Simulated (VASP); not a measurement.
Write the native input for VASP 6.6.1 that does the following.

- Task: single point
- Functional: PBE
- Potentials or basis: VASP PAW PBE potentials, release 64 (Ni)
- Cutoff: 600 eV
- k mesh: 11 × 11 × 11
- Occupations: gaussian, width 0.1 eV
- Spin: collinear spin, ferromagnetic start
- Starting moments: [0.92] μB
- Fixed moment: 0.92 μB
- Dipole correction: no
- Further INCAR settings: ALGO = Normal; EDIFF = 1e-06; NBANDS = 15

The structure of Ni lies in POSCAR:

```
Ni
1.0
    0.0000000000      1.7728000000      1.7728000000
    1.7728000000      0.0000000000      1.7728000000
    1.7728000000      1.7728000000      0.0000000000
Ni
1
Direct
    0.0000000000      0.0000000000      0.0000000000
```

These files were run (other wordings do the same):

INCAR

```
SYSTEM = Ni
ALGO = Normal
EDIFF = 1E-6
ENCUT = 600
GGA = PE
GGA_COMPAT = .False.
ISIF = 2
ISMEAR = 0
ISPIN = 2
LASPH = .True.
LCHARG = .True.
LELF = .True.
LMAXMIX = 4
LORBIT = 11
LREAL = .False.
LVHAR = .True.
LWAVE = .False.
MAGMOM = 0.92
NBANDS = 15
NELM = 200
NUPDOWN = 0.92
PREC = Accurate
SIGMA = 0.1
```

KPOINTS

```
k-points
0
Gamma
  11 11 11
  0 0 0
```

Potentials or basis: VASP PAW PBE potentials, release 64 (Ni).

The run is started by

```sh
$ cat potpaw_PBE.64/Ni/POTCAR > POTCAR
$ mpirun -np 1 vasp_std > vasp.out
```

It gave:

- Pressure: -2.0 GPa
- Net moment: 0.92 μB per cell
- Site moments: Ni +0.92 μB
- Valence electrons inside the program's atomic spheres: Ni 9.26

Caveat: the total moment is fixed, so each spin has its own Fermi level and the state may be an excited one.

Wall time 23 s on 1 thread of Intel Xeon 8481C, with other jobs on the host, peak memory 0.14 GiB.
